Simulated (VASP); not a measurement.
A run of VASP 6.6.1:

The input INCAR:

```
ALGO = Normal
DIPOL = 0.5 0.5 0.500
EDIFF = 1E-6
ENCUT = 520
GGA_COMPAT = False
IDIPOL = 3
ISIF = 2
ISMEAR = 0
LASPH = True
LCHARG = False
LDIPOL = True
LREAL = False
LWAVE = False
NBANDS = 11
NELM = 120
NELMDL = -8
PREC = Accurate
SIGMA = 0.02
```

KPOINTS

```
k-points
0
Gamma
  9 9 1
```

Contents of POSCAR:

```
MgO
1.0
    3.2490000000      0.0000000000      0.0000000000
   -1.6245000000      2.8137165369      0.0000000000
    0.0000000000      0.0000000000     28.0000000000
Mg O
1 1
Direct
    0.3333333333      0.6666666667      0.5000000000
    0.6666666667      0.3333333333      0.5000000000
```

Potentials or basis: VASP PAW LDA potentials, release 64 (Mg, O).

The run is started by

```sh
$ cat potpaw_LDA.64/Mg/POTCAR potpaw_LDA.64/O/POTCAR > POTCAR
$ mpirun -np 1 vasp_std > vasp.out
```

Hardware: 1 thread of Intel Xeon 8481C, with other jobs on the host.

Problem. Estimate the wall time of this run.

Solution. Wall time 40 s on 1 thread of Intel Xeon 8481C, with other jobs on the host, peak memory 0.27 GiB. Counts: scf iterations 24, k points 12.
